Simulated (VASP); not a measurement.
# CaB15N15 (a cell with a defect) in VASP: single point with PBE

Aim: the single point of CaB15N15 (a cell with a defect) with PBE.

All numbers are computed with VASP 6.6.1; they aren't measurements. Logs are shortened: lines on timing, memory, paths and dates and some standing lists are left out, and cuts for length are marked.

**1. The cell of the first run**

The cell holds a defect, 31 atoms: a = 6.277 Å, b = 6.277 Å, c = 6.277 Å, α = 109.47°, β = 109.47°, γ = 109.47°.

**2. Single point, PBE, collinear spin**

The input, INCAR:

```
ALGO = Normal ; EDIFF = 1E-6
ENCUT = 520 ; GGA = PE
GGA_COMPAT = F ; ISIF = 2
ISMEAR = -1 ; ISPIN = 2
LASPH = T ; LCHARG = T
LELF = T ; LORBIT = 11
LREAL = Auto ; LVHAR = T
LWAVE = F ; MAGMOM = 0.02 0.01 0 0.18 0 0 0 0 0.01 0 0 0.02 0.01 0 0 0.07 0.02 0.01 0.01 0 0 0.01 0.01 0 0 0.01 0 0 0.02 0.01 0
NBANDS = 90 ; NELECT = 131.0
NELM = 200 ; NUPDOWN = 1.0
PREC = Accurate ; SIGMA = 0.01
```

The input, KPOINTS:

```
k-points
0
Gamma
  1 1 1
```

The input, POSCAR:

```
CaB15N15
1.0
   -3.6241103844      3.6241103844     -3.6241103844
    3.6241103844      3.6241103844      3.6241103844
    3.6241103844     -3.6241103844     -3.6241103844
B Ca N
15 1 15
Direct
   -0.0304999421     -0.0069120929     -0.0163245672
    0.0085459925      0.2560651451      0.7610197758
    0.0065976567      0.5067113510      0.5031066529
   -0.0077140737      0.7135615081      0.2428878074
    0.2511777344      0.0074090313      0.7672137783
    0.2525571522      0.5066842962      0.2568862830
    0.2494003206      0.7512213178      0.0026381130
    0.5169401773      0.0074902455      0.5016603522
    0.5105946103      0.2559009740      0.2588807671
    0.4999294664      0.5011229065      0.0068664659
    0.4916624461      0.7472936747      0.7420210333
    0.7332979758     -0.0071669741      0.2199381053
    0.7468832165      0.2509691493     -0.0027817812
    0.7565563268      0.5012578596      0.7504157414
    0.7522191912      0.7511714009      0.4998054861
    0.1771885075      0.1484715426      0.4274147634
   -0.0074793816      0.2521366070      0.0007284505
    0.0104159600      0.5069736868      0.7571398811
   -0.0007452829      0.7521984159      0.5049556368
    0.2436482321     -0.0009833427      0.0140483791
    0.2559305410      0.2567628564      0.8012979128
    0.2491830472      0.5294309009      0.4995820744
    0.2544327485      0.7523181599      0.2497101918
    0.5020503157      0.0057633981      0.7524593170
    0.5511203425      0.2568765584      0.5064184443
    0.5066889441      0.5069112762      0.2607604108
    0.4929408405      0.7473151323     -0.0065157195
    0.7635939333     -0.0010482118      0.4940072477
    0.7505406232      0.2519098360      0.2428922895
    0.7454879312      0.4949141080     -0.0040597618
    0.7430694402      0.7473993488      0.7433285814
```

Potentials or basis: VASP PAW PBE potentials, release 64 (B, Ca_sv, N).

Command:

```bash
$ cat potpaw_PBE.64/B/POTCAR potpaw_PBE.64/Ca_sv/POTCAR potpaw_PBE.64/N/POTCAR > POTCAR
$ mpirun -np 1 vasp_gam > vasp.out
```

OUTCAR:

```text
EDIFF = 1E-6
   ENCUT = 520
   GGA = PE
   ISIF = 2
   ISMEAR = -1
   ISPIN = 2
   LASPH = T
   LORBIT = 11
   LREAL = Auto
   NELECT = 131.0
   NELM = 200
   NUPDOWN = 1.0
   PREC = Accurate

 ion  position               nearest neighbor table
   1  0.970  0.993  0.984-  31 1.49  17 1.55  20 1.65  16 2.31
   2  0.009  0.256  0.761-  21 1.49  17 1.55  18 1.58  28 1.61  16 2.64
   3  0.007  0.507  0.503-  22 1.49  19 1.55  18 1.59  29 1.61
   4  0.992  0.714  0.243-  30 1.50  19 1.56  23 1.56  16 2.24
   5  0.251  0.007  0.767-  21 1.50  20 1.58  19 1.61  24 1.61  16 2.53
   6  0.253  0.507  0.257-  22 1.49  23 1.55  26 1.59  17 1.61
   7  0.249  0.751  0.003-  18 1.53  23 1.54  20 1.55  27 1.56
   8  0.517  0.007  0.502-  25 1.50  28 1.58  24 1.61  23 1.61  16 2.53
   9  0.511  0.256  0.259-  25 1.49  29 1.55  26 1.58  20 1.61  16 2.64
  10  0.500  0.501  0.007-  21 1.47  26 1.57  30 1.58  27 1.59
  11  0.492  0.747  0.742-  22 1.48  31 1.58  27 1.58  24 1.58
  12  0.733  0.993  0.220-  27 1.49  29 1.55  28 1.65  16 2.31
  13  0.747  0.251  0.997-  17 1.53  29 1.53  30 1.54  24 1.54
  14  0.757  0.501  0.750-  25 1.47  18 1.57  30 1.58  31 1.59
  15  0.752  0.751  0.500-  26 1.53  19 1.54  28 1.55  31 1.56
  16  0.177  0.148  0.427-  25 2.04  21 2.04  22 2.13   4 2.24   1 2.31  12 2.31   8 2.53   5 2.53
                             9 2.64   2 2.64
  17  0.993  0.252  0.001-  13 1.53   1 1.55   2 1.55   6 1.61
  18  0.010  0.507  0.757-   7 1.53  14 1.57   2 1.58   3 1.59
  19  0.999  0.752  0.505-  15 1.54   3 1.55   4 1.56   5 1.61
  20  0.244  0.999  0.014-   7 1.55   5 1.58   9 1.61   1 1.65
  21  0.256  0.257  0.801-  10 1.47   2 1.49   5 1.50  16 2.04
  22  0.249  0.529  0.500-  11 1.48   3 1.49   6 1.49  16 2.13
  23  0.254  0.752  0.250-   7 1.54   6 1.55   4 1.56   8 1.61
  24  0.502  0.006  0.752-  13 1.54  11 1.58   5 1.61   8 1.61
  25  0.551  0.257  0.506-  14 1.47   9 1.49   8 1.50  16 2.04
  26  0.507  0.507  0.261-  15 1.53  10 1.57   9 1.58   6 1.59
  27  0.493  0.747  0.993-  12 1.49   7 1.56  11 1.58  10 1.59
  28  0.764  0.999  0.494-  15 1.55   8 1.58   2 1.61  12 1.65
  29  0.751  0.252  0.243-  13 1.53  12 1.55   9 1.55   3 1.61
  30  0.745  0.495  0.996-   4 1.50  13 1.54  10 1.58  14 1.58
  31  0.743  0.747  0.743-   1 1.49  15 1.56  11 1.58  14 1.59

  LATTYP: Found a body centered cubic cell.
 ALAT       =     7.2482207688

  Lattice vectors:

 A1 = (  -3.6241103844,   3.6241103844,  -3.6241103844)
 A2 = (   3.6241103844,   3.6241103844,   3.6241103844)
 A3 = (   3.6241103844,  -3.6241103844,  -3.6241103844)

Analysis of symmetry for initial positions (statically):
=====================================================================
 Subroutine PRICEL returns:
 Original cell was already a primitive cell.

 Routine SETGRP: Setting up the symmetry group for a
 body centered cubic supercell.

[... 210 lines left out ...]
  free energy    TOTEN  =      -242.47503036 eV

  energy without entropy =     -242.47503036  energy(sigma->0) =     -242.47503036

 E-fermi :   8.1875     XC(G=0): -12.8208

 val. band max:       10.5668470713   @ k =   0.0000   0.0000   0.0000
 cond. band min:      11.4392368510   @ k =   0.0000   0.0000   0.0000
 fundamental gap:      0.8723897797
 Fermi energy:        10.8198082120

 spin component 1

 k-point     1 :       0.0000    0.0000    0.0000
  band No.  band energies     occupation
      1     -29.6141      1.00000
      2     -12.8406      1.00000
      3     -11.8789      1.00000
      4     -11.6764      1.00000
      5     -11.3796      1.00000
      6      -9.6871      1.00000
[... 69 lines left out ...]
     76      16.1052      0.00000
     77      16.1653      0.00000
 Fermi energy:         8.1874914221

 spin component 2

 k-point     1 :       0.0000    0.0000    0.0000
  band No.  band energies     occupation
      1     -29.5195      1.00000
      2     -12.8131      1.00000
      3     -11.8517      1.00000
      4     -11.5474      1.00000
      5     -11.2318      1.00000
      6      -9.6575      1.00000
[... 69 lines left out ...]
     76      16.2027      0.00000
     77      16.2133      0.00000
 [bands above 77 left out]

------------------------ aborting loop because EDIFF is reached ----------------------------------------

  FORCE on cell =-STRESS in cart. coord.  units (eV):
  Direction    XX          YY          ZZ          XY          YZ          ZX
  --------------------------------------------------------------------------------------
  -------------------------------------------------------------------------------------
  Total       35.6077755     35.6821845     46.4105775      4.7841439     -1.0963964     -1.1307704
  in kB      299.6340630    300.2602035    390.5380130     40.2578495     -9.2260105     -9.5152626
  external PRESSURE =     330.1440932 kB  Pullay stress =       0.0000000 kB

 VOLUME and BASIS-vectors are now :
 -----------------------------------------------------------------------------
  energy-cutoff  :      520.00
  volume of cell :      190.40
      direct lattice vectors                 reciprocal lattice vectors
    -3.624110384  3.624110384 -3.624110384     0.000000000  0.137964893 -0.137964893
     3.624110384  3.624110384  3.624110384     0.137964893  0.137964893  0.000000000
     3.624110384 -3.624110384 -3.624110384     0.137964893  0.000000000 -0.137964893

 POSITION                                       TOTAL-FORCE (eV/Angst)
 -----------------------------------------------------------------------------------
      3.65043      3.54769     -3.47946        -0.216291      0.048651      0.508316
      3.65506     -1.79904     -1.86098         0.047894      0.024786      0.080756
      3.63578      0.03697     -0.01085         0.176839     -0.098718      0.140907
     -0.12988      5.30193     -1.89038        -0.310893     -0.306375      0.200807
      1.89702     -1.84332     -3.66391        -0.104441     -0.197313     -0.204410
      1.85197      1.82059     -0.01000        -0.090750      0.189739      0.132720
[... 23 lines left out ...]
      2.70129      0.88596     -4.51750         0.170475      0.175059     -0.068606
      2.70960      2.70772     -2.67821         0.304383      0.062721     -0.230315
 -----------------------------------------------------------------------------------
    total drift:                                0.001105     -0.000829     -0.001024

  FREE ENERGIE OF THE ION-ELECTRON SYSTEM (eV)
  ---------------------------------------------------
  free  energy   TOTEN  =      -242.4750303570 eV

  energy  without entropy=     -242.4750303569  energy(sigma->0) =     -242.47503036

 total charge

# of ion       s       p       d       tot
------------------------------------------
    1        0.684   1.314   0.000   1.998
    2        0.683   1.405   0.000   2.088
    3        0.681   1.385   0.000   2.066
    4        0.686   1.410   0.000   2.095
    5        0.675   1.357   0.000   2.032
    6        0.681   1.385   0.000   2.066
[... 23 lines left out ...]
   30        1.212   2.799   0.000   4.011
   31        1.211   2.796   0.000   4.007
--------------------------------------------------
tot         30.570  68.791   0.736 100.098

 magnetization (x)

# of ion       s       p       d       tot
------------------------------------------
    1        0.007   0.021   0.000   0.028
    2        0.000   0.010   0.000   0.010
    3        0.003   0.004   0.000   0.007
    4        0.037   0.274   0.000   0.312
    5        0.000   0.004   0.000   0.004
    6        0.003   0.004   0.000   0.006
[... 23 lines left out ...]
   30        0.002   0.006   0.000   0.008
   31        0.002   0.000   0.000   0.002
--------------------------------------------------
tot          0.088   0.457   0.111   0.655
```

Run time: 1.8 min. Hardware: 1 thread of Intel Xeon 8481C, shared host; peak memory 0.39 GiB.

What came out:

```yaml
Free_energy: -242.4750 eV
Largest_force: 0.555 eV/Å
Net_moment: 1.00 μB per cell
Site_moments: B +0.03, +0.01, +0.31, +0.00, -0.00 (each value once); Ca +0.12; N +0.03, +0.01, +0.00 (each value once) μB
Valence_electrons_inside_the_program's_atomic_spheres: B 2.00, 2.09, 2.07, 2.10, 2.03, 2.12, 2.08, 2.15 (each value once); Ca 8.81; N 4.00, 3.99, 3.94, 4.11, 4.09, 3.98, 3.97, 4.01 (each value once)
```

Forces in eV/Å, atoms in the order of the input:
```
B   -0.216  0.049  0.508
B    0.048  0.025  0.081
B    0.177 -0.099  0.141
B   -0.311 -0.306  0.201
B   -0.104 -0.197 -0.204
B   -0.091  0.190  0.133
B    0.080 -0.002  0.112
B   -0.195 -0.114 -0.193
B    0.027  0.073  0.075
B    0.053 -0.017 -0.040
B    0.094  0.086  0.006
B    0.052 -0.206  0.511
B   -0.222 -0.235 -0.016
B   -0.018  0.049 -0.039
B    0.001  0.076  0.121
Ca  -0.188 -0.182 -0.136
N    0.092 -0.124 -0.176
N   -0.061  0.033  0.060
N    0.088  0.292  0.014
N   -0.151 -0.279 -0.184
N    0.139  0.372  0.046
N   -0.164 -0.159 -0.258
N    0.284  0.092  0.011
N    0.033  0.035 -0.020
N    0.372  0.132  0.047
N    0.029 -0.065  0.060
N    0.061  0.305 -0.220
N   -0.282 -0.148 -0.190
N   -0.100  0.088 -0.148
N    0.170  0.175 -0.069
N    0.304  0.063 -0.230
```

Caveat: the k points lie up to 1.23 Å⁻¹ apart, too coarse for converged energies, forces and pressures; the cell carries a net charge on a neutralising background, which shifts energy and pressure; the cell is charged against a uniform background, so pressure and absolute levels hang on convention; the total moment is fixed, so each spin has its own Fermi level and the state may be an excited one.
